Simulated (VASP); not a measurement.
A run of VASP 6.6.1 is set up as follows.

Contents of INCAR:

```
  PREC = Accurate
  ENCUT = 500
  EDIFF = 1E-6
  ISMEAR = 0
  SIGMA = 0.1
  LREAL = False
  LASPH = True
  NELM = 120
  ALGO = Normal
  ISIF = 2
  LWAVE = False
  LCHARG = True
  GGA = PE
  LELF = True
  LVHAR = True
  NBANDS = 18
  GGA_COMPAT = False
```

The input KPOINTS:

```
Automatic mesh
0
Gamma
  6 6 4
```

The input POSCAR:

```
NbP2
1.0
    4.0957980104     -0.0000000029      0.0000000000
   -2.0478990026      3.5470651272      0.0000000000
    0.0000000000      0.0000000000      3.0851927666
Nb P
1 2
Direct
    0.0000000000      0.0000000000      0.0000000000
    0.6666666667      0.3333333333      0.5000000000
    0.3333333333      0.6666666667      0.5000000000
```

Potentials or basis: VASP PAW PBE potentials, release 64 (Nb_sv, P).

Launch:

```bash
$ cat potpaw_PBE.64/Nb_sv/POTCAR potpaw_PBE.64/P/POTCAR > POTCAR
$ mpirun -np 1 vasp_std > vasp.out
```

Estimate the pressure.

-0.2 GPa.

Estimate the band gap on the k mesh.

zero (an odd number of electrons rules out a gap without spin polarisation).

Stress tensor (GPa, compression positive):
```
-0.15  0.00  0.00
 0.00 -0.15  0.00
 0.00  0.00 -0.27
```

Caveat: the k points lie up to 0.51 Å⁻¹ apart, too coarse for converged energies and pressures of a metal; an odd number of electrons without spin polarisation forces a metal; a magnetic or distorted state may lie lower.

The PBE single point behind this (3 atoms in its input) took 26 s on one MPI rank of Intel Xeon 8481C. The host was shared, so the time is rough.
